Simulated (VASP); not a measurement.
# Al3B2Sb (P-6m2) in VASP: relaxation of cell and atoms with PBE

Aim: the relaxation of cell and atoms of Al3B2Sb with PBE.

Program: VASP 6.6.1. These are calculated values, not measurements. Logs are shortened: lines on timing, memory, paths and dates and some standing lists are left out, and cuts for length are marked.

## (1) The cell of the first run

It takes space group P-6m2 (No. 187, hexagonal). Conventional cell: a = 4.390 Å, b = 4.390 Å, c = 6.138 Å, α = 90.00°, β = 90.00°, γ = 120.00°. Al (site symmetry 3m) has 1 Al at 1.98 Å and 1 B at 2.08 Å within 2.6 Å. Within 3.3 Å of Al (site symmetry -6m2) lie 6 B at 2.53 Å and 2 Sb at 3.07 Å and 6 Al at 3.28 Å. B (site symmetry -6m2) has 9 Al at 2.53 to 3.28 Å and 3 B at 2.53 Å within 3.3 Å. B (site symmetry -6m2) has 5 Al at 2.08 to 2.53 Å and 3 B at 2.53 Å within 2.8 Å. Sb (site symmetry -6m2) has 8 Al at 2.72 to 3.07 Å within 3.6 Å.

The cell was generated, and may not be a known phase.

## (2) Relaxation of cell and atoms, PBE

INCAR reads:

```
SYSTEM = Al3B2Sb
ALGO = Normal
EDIFF = 1E-7
EDIFFG = -0.08
ENCUT = 500
GGA = PE
GGA_COMPAT = .FALSE.
IBRION = 2
ISIF = 3
ISMEAR = 0
LASPH = .TRUE.
LCHARG = .FALSE.
LREAL = .FALSE.
LWAVE = .FALSE.
NELM = 120
NELMIN = 4
NSW = 36
PREC = Accurate
SIGMA = 0.2
```

KPOINTS reads:

```
k-points
0
G
  4 4 3
  0 0 0
```

POSCAR reads:

```
Al3B2Sb
1.0
    4.3895580400      0.0000000000      0.0000000000
   -2.1947790200      3.8014687700      0.0000000000
    0.0000000000      0.0000000000      6.1379242400
Al B Sb
3 2 1
Direct
    0.0000000000      0.0000000000      0.1612725200
    0.0000000000      0.0000000000      0.8387274800
    0.6666666700      0.3333333300      0.5000000000
    0.3333333300      0.6666666700      0.5000000000
    0.0000000000      0.0000000000      0.5000000000
    0.6666666700      0.3333333300      0.0000000000
```

Potentials or basis: VASP PAW PBE potentials, release 64 (Al, B, Sb).

Run with:

```sh
$ cat potpaw_PBE.64/Al/POTCAR potpaw_PBE.64/B/POTCAR potpaw_PBE.64/Sb/POTCAR > POTCAR
$ mpirun -np 1 vasp_std > vasp.out
```

OUTCAR:

```text
SYSTEM = Al3B2Sb
   EDIFF = 1E-7
   EDIFFG = -0.08
   ENCUT = 500
   GGA = PE
   IBRION = 2
   ISIF = 3
   ISMEAR = 0
   LASPH = .TRUE.
   LREAL = .FALSE.
   NELM = 120
   NELMIN = 4
   NSW = 36
   PREC = Accurate

 ion  position               nearest neighbor table
   1  0.000  0.000  0.161-   2 1.98   5 2.08   6 2.72   6 2.72   6 2.72   3 3.28   3 3.28   3 3.28

   2  0.000  0.000  0.839-   1 1.98   5 2.08   6 2.72   6 2.72   6 2.72   3 3.28   3 3.28   3 3.28

   3  0.667  0.333  0.500-   4 2.53   5 2.53   4 2.53   5 2.53   5 2.53   4 2.53   6 3.07   6 3.07
                             1 3.28   2 3.28   2 3.28   1 3.28   2 3.28   1 3.28
   4  0.333  0.667  0.500-   3 2.53   3 2.53   3 2.53
   5  0.000  0.000  0.500-   1 2.08   2 2.08   3 2.53   3 2.53   3 2.53
   6  0.667  0.333  0.000-   1 2.72   2 2.72   1 2.72   2 2.72   1 2.72   2 2.72   3 3.07   3 3.07

  LATTYP: Found a hexagonal cell.
 ALAT       =     4.3895580400
 C/A-ratio  =     1.3983011921

  Lattice vectors:

 A1 = (   4.3895580400,   0.0000000000,   0.0000000000)
 A2 = (  -2.1947790200,   3.8014687700,   0.0000000000)
 A3 = (   0.0000000000,   0.0000000000,   6.1379242400)

Analysis of symmetry for initial positions (statically):
=====================================================================
 Subroutine PRICEL returns:
 Original cell was already a primitive cell.

 Routine SETGRP: Setting up the symmetry group for a
 hexagonal supercell.

 Subroutine GETGRP returns: Found 12 space group operations
 (whereof 12 operations were pure point group operations)
 out of a pool of 24 trial point group operations.

The static configuration has the point symmetry D_3h.

Analysis of symmetry for dynamics (positions and initial velocities):
=====================================================================
 Subroutine PRICEL returns:
 Original cell was already a primitive cell.

 Routine SETGRP: Setting up the symmetry group for a
 hexagonal supercell.

 Subroutine GETGRP returns: Found 12 space group operations
 (whereof 12 operations were pure point group operations)
 out of a pool of 24 trial point group operations.

The dynamic configuration has the point symmetry D_3h.

 Subroutine INISYM returns: Found 12 space group operations
 (whereof 12 operations are pure point group operations),
 and found     1 'primitive' translations

----------------------------------------------------------------------------------------

                                     Primitive cell

  volume of cell :     102.4221

  direct lattice vectors                    reciprocal lattice vectors
     4.389558040  0.000000000  0.000000000     0.227813368  0.131528109  0.000000000
    -2.194779020  3.801468770  0.000000000     0.000000000  0.263056219  0.000000000
     0.000000000  0.000000000  6.137924240     0.000000000  0.000000000  0.162921529

[... 110 lines left out ...]
 maximum number of plane-waves:      2612
   NGX = 17   NGY = 17   NGZ = 23

--------------------------------------- Ionic step        1  -------------------------------------------

 number of electron      19.9999999 magnetization

 Free energy of the ion-electron system (eV)
  ---------------------------------------------------
  ext. energy  EPLUGINS =         0.00000000
  ---------------------------------------------------
  free energy    TOTEN  =       -21.78252698 eV

  energy without entropy =      -21.73728419  energy(sigma->0) =      -21.75990559

------------------------ aborting loop because EDIFF is reached ----------------------------------------

  FORCE on cell =-STRESS in cart. coord.  units (eV):
  Direction    XX          YY          ZZ          XY          YZ          ZX
  --------------------------------------------------------------------------------------
  -------------------------------------------------------------------------------------
  Total       -1.4089448     -1.4089448     17.0878988      0.0000000      0.0000000      0.0000000
  in kB      -22.0399602    -22.0399602    267.3040253      0.0000000      0.0000000      0.0000000
  external PRESSURE =      74.4080350 kB  Pullay stress =       0.0000000 kB
[... 101 lines left out ...]
  FREE ENERGIE OF THE ION-ELECTRON SYSTEM (eV)
  ---------------------------------------------------
  free  energy   TOTEN  =       -23.6987035507 eV

  energy  without entropy=      -23.6536402014  energy(sigma->0) =      -23.67617188

[... ionic steps 4 to 9 ...]

--------------------------------------- Ionic step       10  -------------------------------------------

 number of electron      20.0000000 magnetization

------------------------ aborting loop because EDIFF is reached ----------------------------------------
[... 35 lines left out ...]
--------------------------------------- Ionic step       11  -------------------------------------------

 number of electron      20.0000000 magnetization

 E-fermi :   6.9943     XC(G=0):  -9.9937

 val. band max:        6.9771810022   @ k =   0.0000   0.0000   0.0000
 cond. band min:       7.1836685908   @ k =   0.2500   0.2500   0.0000
 fundamental gap:      0.2064875886
 Fermi energy:         6.9942973024

 k-point     1 :       0.0000    0.0000    0.0000
  band No.  band energies     occupation
      1      -5.4946      2.00000
      2      -4.1002      2.00000
      3      -0.8354      2.00000
      4       4.0766      2.00000
      5       4.0772      2.00000
      6       4.0772      2.00000
      7       5.5779      2.00000
      8       6.0080      2.00000
      9       6.0080      2.00000
     10       6.9772      1.09633
     11       7.1879      0.17111
     12       7.1879      0.17111
     13       8.8278      0.00000
     14       9.2120      0.00000
[... 156 lines left out ...]
--------------------------------------- Ionic step       12  -------------------------------------------

 number of electron      20.0000000 magnetization

 Free energy of the ion-electron system (eV)
  ---------------------------------------------------
  ext. energy  EPLUGINS =         0.00000000
  ---------------------------------------------------
  free energy    TOTEN  =       -24.96963412 eV

  energy without entropy =      -24.94132059  energy(sigma->0) =      -24.95547736

 E-fermi :   7.1039     XC(G=0): -10.0336

 val. band max:        7.0984284623   @ k =   0.0000   0.0000   0.0000
 cond. band min:       7.2864279726   @ k =   0.2500   0.2500   0.0000
 fundamental gap:      0.1879995103
 Fermi energy:         7.1039304258

 k-point     1 :       0.0000    0.0000    0.0000
  band No.  band energies     occupation
      1      -5.4690      2.00000
      2      -4.0383      2.00000
      3      -0.7973      2.00000
      4       4.1336      2.00000
      5       4.1336      2.00000
      6       4.1512      2.00000
      7       5.7169      2.00000
      8       6.0984      2.00000
      9       6.0984      2.00000
     10       7.0984      1.03103
     11       7.3201      0.12630
     12       7.3201      0.12630
     13       8.9937      0.00000
     14       9.3215      0.00000
[... 150 lines left out ...]
  FREE ENERGIE OF THE ION-ELECTRON SYSTEM (eV)
  ---------------------------------------------------
  free  energy   TOTEN  =       -24.9696341228 eV

  energy  without entropy=      -24.9413205899  energy(sigma->0) =      -24.95547736

 reached required accuracy - stopping structural energy minimisation
```

OSZICAR:

```text
N       E                     dE             d eps       ncg     rms          rms(c)
DAV:   1     0.477475000551E+02    0.47748E+02   -0.73158E+03   224   0.113E+03
DAV:   2    -0.189779791720E+02   -0.66725E+02   -0.65240E+02   272   0.156E+02
DAV:   3    -0.231897327776E+02   -0.42118E+01   -0.41156E+01   314   0.390E+01
[... 122 lines left out ...]
DAV:   3    -0.249696942034E+02    0.28012E-03   -0.92538E-04   266   0.155E-01    0.377E-02
DAV:   4    -0.249696453830E+02    0.48820E-04   -0.58329E-05   292   0.485E-02    0.234E-02
DAV:   5    -0.249696342117E+02    0.11171E-04   -0.17981E-05   260   0.244E-02    0.126E-02
DAV:   6    -0.249696340782E+02    0.13352E-06   -0.27279E-06   260   0.864E-03    0.303E-03
DAV:   7    -0.249696341228E+02   -0.44550E-07   -0.19856E-07   180   0.305E-03
  12 F= -.24969634E+02 E0= -.24955477E+02  d E =-.255511E-02
```

CONTCAR:

```text
Al3B2Sb
   1.00000000000000
     3.9252160955505224   -0.0000000000000000    0.0000000000000000
    -1.9626080477752612    3.3993368513398532   -0.0000000000000000
    -0.0000000000000000    0.0000000000000000    7.4468003866039956
  Al              B               Sb
     3     2     1
Direct
     0.0000000000000000    0.0000000000000000    0.2154038544343277
     0.0000000000000000    0.0000000000000000    0.7845961455656724
     0.6666666699999979    0.3333333300000021    0.5000000000000000
     0.3333333300000021    0.6666666699999979    0.5000000000000000
     0.0000000000000000    0.0000000000000000    0.5000000000000000
     0.6666666699999979    0.3333333300000021    0.0000000000000000

  0.00000000E+00  0.00000000E+00  0.00000000E+00
  0.00000000E+00  0.00000000E+00  0.00000000E+00
  0.00000000E+00  0.00000000E+00  0.00000000E+00
  0.00000000E+00  0.00000000E+00  0.00000000E+00
  0.00000000E+00  0.00000000E+00  0.00000000E+00
  0.00000000E+00  0.00000000E+00  0.00000000E+00
```

Run time: 3 min. Hardware: 1 thread of Intel Xeon 8481C, shared host; peak memory 0.22 GiB.

Results:

```yaml
Free_energy: -24.9696 eV
Relaxed_volume: 16.56 Å³/atom
Relaxed_cell: a = 3.925 Å, b = 3.925 Å, c = 7.447 Å, α = 90.00°, β = 90.00°, γ = 120.00°
Space_group_after_relaxing_to_0.1_Å: P-6m2 (No. 187)
Energy_gained_by_relaxing: 531.2 meV/atom
Ionic_steps: 12
Pressure_after_relaxing: 0.2 GPa
Largest_force_after_relaxing: 0.004 eV/Å
Band_gap_on_the_k_mesh: zero (bands 10 and 11 overlap by 0.84 eV)
```

Forces in eV/Å, atoms in the order of the input:
```
Al   0.000  0.000  0.004
Al   0.000  0.000 -0.004
Al   0.000  0.000  0.000
B    0.000  0.000  0.000
B    0.000  0.000  0.000
Sb   0.000  0.000  0.000
```

The path:
| step | energy change (eV) | largest force (eV/Å) | pressure (GPa) | volume (Å³) |
| --- | --- | --- | --- | --- |
| 1 | 0.0000 | 9.0079 | 7.44 | 102.42 |
| 2 | -1.3584 | 4.0022 | -3.01 | 113.87 |
| 3 | -1.9162 | 1.0350 | -2.63 | 108.21 |
| 4 | -2.5846 | 0.1500 | -2.37 | 104.69 |
| 5 | -2.9924 | 1.5769 | 0.56 | 99.58 |
| 6 | -2.9945 | 1.4666 | -0.15 | 100.23 |
| 7 | -2.9958 | 1.5108 | 0.12 | 99.98 |
| 8 | -3.1134 | 0.8429 | 1.22 | 98.67 |
| 9 | -3.1141 | 0.8223 | 1.33 | 98.56 |
| 10 | -3.1836 | 0.0067 | -0.88 | 100.61 |
| 11 | -3.1846 | 0.1003 | -0.69 | 100.40 |
| 12 | -3.1871 | 0.0037 | 0.17 | 99.36 |

Final structure:
```
Al B Sb
1.0
     3.92522    0.00000    0.00000
    -1.96261    3.39934    0.00000
     0.00000    0.00000    7.44680
Al B Sb
3 2 1
Direct
  0.00000 0.00000 0.21540
  0.00000 0.00000 0.78460
  0.66667 0.33333 0.50000
  0.33333 0.66667 0.50000
  0.00000 0.00000 0.50000
  0.66667 0.33333 0.00000
```

Levels at points of the mesh, in eV from the Fermi level:
| k point | band 6 | band 7 | band 8 | band 9 | band 10 | band 11 | band 12 | band 13 | band 14 |
| --- | --- | --- | --- | --- | --- | --- | --- | --- | --- |
| (0.00, 0.00, 0.00) | -2.95 | -1.39 | -1.01 | -1.01 | -0.01 | 0.22 | 0.22 | 1.89 | 2.22 |
| (0.50, 0.00, 0.00) | -4.93 | -4.19 | -2.47 | -1.72 | -0.60 | 0.90 | 1.17 | 1.90 | 2.31 |

Caveat: the k points lie up to 0.46 Å⁻¹ apart in the final cell, too coarse for converged energies and pressures of a metal; a cell axis changed by over 15 % at a fixed basis, so the end point is rough; spin-orbit coupling is left out, which moves the levels of the heavy elements.

The gap in the log of VASP goes by the Fermi energy; the results here count the filled bands.